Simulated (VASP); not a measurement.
Set up this calculation in VASP 6.6.1, as the native input.

* Task: relaxation of cell and atoms
* Functional: PBE
* Potentials or basis: VASP PAW PBE potentials, release 64 (Ga_d, P, In_d)
* Cutoff: 600 eV
* k mesh: 6 × 6 × 4
* Occupations: fermi-dirac, width 0.02 eV
* Spin: no spin polarisation
* Dipole correction: no
* Further INCAR settings: ALGO = Normal; EDIFF = 1e-06; IBRION = 2; EDIFFG = -0.005; NSW = 80; ISIF = 3

The structure of InGaP2 lies in POSCAR:

```
InGaP2
1.0
    3.8448007499      0.0000000000      0.0000000000
    0.0000000000      3.8448007499      0.0000000000
    0.0000000000      0.0000000000      5.4373693652
Ga P In
1 2 1
Direct
    0.0000000000      0.0000000000      0.0000000000
    0.0000000000      0.5000000000      0.2500000000
    0.5000000000      0.0000000000      0.7500000000
    0.5000000000      0.5000000000      0.5000000000
```

These files were run (other wordings do the same):

INCAR

```
PREC = Accurate
ENCUT = 600
EDIFF = 1E-6
ISMEAR = -1
SIGMA = 0.02
LREAL = F
LASPH = T
NELM = 100
ALGO = Normal
ISIF = 3
LWAVE = F
LCHARG = F
GGA = PE
IBRION = 2
NSW = 80
EDIFFG = -0.005
```

KPOINTS

```
Automatic mesh
0
Gamma
  6 6 4
```

Potentials or basis: VASP PAW PBE potentials, release 64 (Ga_d, P, In_d).

Launch:

```bash
$ cat potpaw_PBE.64/Ga_d/POTCAR potpaw_PBE.64/P/POTCAR potpaw_PBE.64/In_d/POTCAR > POTCAR
$ mpirun -np 1 vasp_std > vasp.out
```

It gave:

```
Relaxed volume                         : 23.54 Å³/atom
Relaxed cell                           : a = 4.043 Å, b = 4.043 Å, c = 5.760 Å, α = 90.00°, β = 90.00°, γ = 90.00°
Space group after relaxing (to 0.05 Å) : P-4m2 (No. 115)
Energy gained by relaxing              : 210.6 meV/atom
Ionic steps                            : 14
Pressure after relaxing                : 0.0 GPa
Largest force after relaxing           : 0.005 eV/Å
Band gap on the k mesh                 : 0.76 eV, direct
```

Caveat: the volume moved by over 15 % at a fixed basis, so the end points are rough; spin-orbit coupling is left out, which moves the levels of the heavy elements.

Run time: 10 min on 1 thread of AMD EPYC 7R43 64-Core Processor (Zen 3) (shared host), peak memory 0.21 GiB.
